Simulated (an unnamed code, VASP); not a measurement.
# Yb: VASP beside the unnamed code

```
Yb
1.0
    -2.15148    2.15148    2.15148
     2.15148   -2.15148    2.15148
     2.15148    2.15148   -2.15148
Yb
1
Cartesian
  0.0000 0.0000 0.0000
```

Alike in both runs: task single point; functional LDA; k mesh 9 × 9 × 9; occupations fermi-dirac, width 0.05 eV; collinear spin.

```csv
,VASP,unnamed code
version,VASP 6.6.1,unnamed code
potentials or method,"VASP PAW PBE potentials, release 64 (Yb)",unnamed-code PAW
plane-wave cutoff (eV),520,420
valence electrons in the cell,24,24
```

```tsv
	VASP	unnamed code	unnamed code less VASP
gap on the k mesh at the Fermi level (eV)	none	none	-
pressure (GPa)	-3.7	-4.6	-0.90
net moment per atom (μB)	0.00	0.00	-0.001
```

VASP's potentials were made for PBE, not for LDA. LDA's correlation is that of Perdew and Zunger in VASP and of Perdew and Wang (1992) in the unnamed code. A gap of «none» marks a metal or a gap that the smearing closes.

Spin-orbit coupling is off throughout.

Run times:

- unnamed code: 3.1 s of wall time on 2 threads of an Arm Neoverse V1, started by `dft run input.yaml --threads 2 --pin off --max-ram 5632MiB --backend cpu --events-out ev --progress --plain --runs-dir out`.

Each time is that of a single run on a shared host, so it is rough. A run may also have computed things that aren't shown. The unnamed code was a development build.
